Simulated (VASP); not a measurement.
Here is a VASP 6.6.1 calculation.

INCAR

```
SYSTEM = Rh
  PREC = Accurate
  ENCUT = 520
  EDIFF = 1E-7
  ISMEAR = 0
  SIGMA = 0.1
  LREAL = .FALSE.
  LASPH = .TRUE.
  NELM = 80
  ALGO = Fast
  ISIF = 2
  LWAVE = .FALSE.
  LCHARG = .FALSE.
  GGA = PS
  NBANDS = 38
```

The input KPOINTS:

```
regular mesh
0
G
  6 6 4
  0 0 0
```

Contents of POSCAR:

```
Rh
1.0
    1.8909028912     -4.1964000993      0.0000000000
    1.8909028912      4.1964000993      0.0000000000
    0.0000000000      0.0000000000      3.7477664145
Rh
4
Direct
    0.1432167286      0.8567832714     -0.0000242751
    0.6432167286      0.3567832714      0.5000242751
    0.8567832714      0.1432167286      1.0000242751
    0.3567832714      0.6432167286      0.4999757249
```

Potentials or basis: VASP PAW PBE potentials, release 64 (Rh_pv).

Launch:

```bash
$ cat potpaw_PBE.64/Rh_pv/POTCAR > POTCAR
$ mpirun -np 1 vasp_std > vasp.out
```

Task: Estimate the band gap on the k mesh.

Result: Zero (bands 30 and 31 overlap by 1.64 eV).

Task: Estimate the pressure.

Result: -0.1 GPa.

Task: Estimate the largest force.

Result: 0.018 eV/Å.

Forces on the atoms (eV/Å):
```
Rh   0.000 -0.018  0.001
Rh   0.000 -0.018 -0.001
Rh   0.000  0.018 -0.001
Rh   0.000  0.018  0.001
```

Caveat: the k points lie up to 0.42 Å⁻¹ apart, too coarse for converged energies and pressures of a metal; the PAW data sets were made with another functional, which shifts forces and pressure a little.

Time and hardware: the PBEsol single point behind this (4 atoms in its input) took 52 s on one MPI rank of AMD EPYC 9R45 (Zen 5). The host was shared with other jobs, which can slow a run.
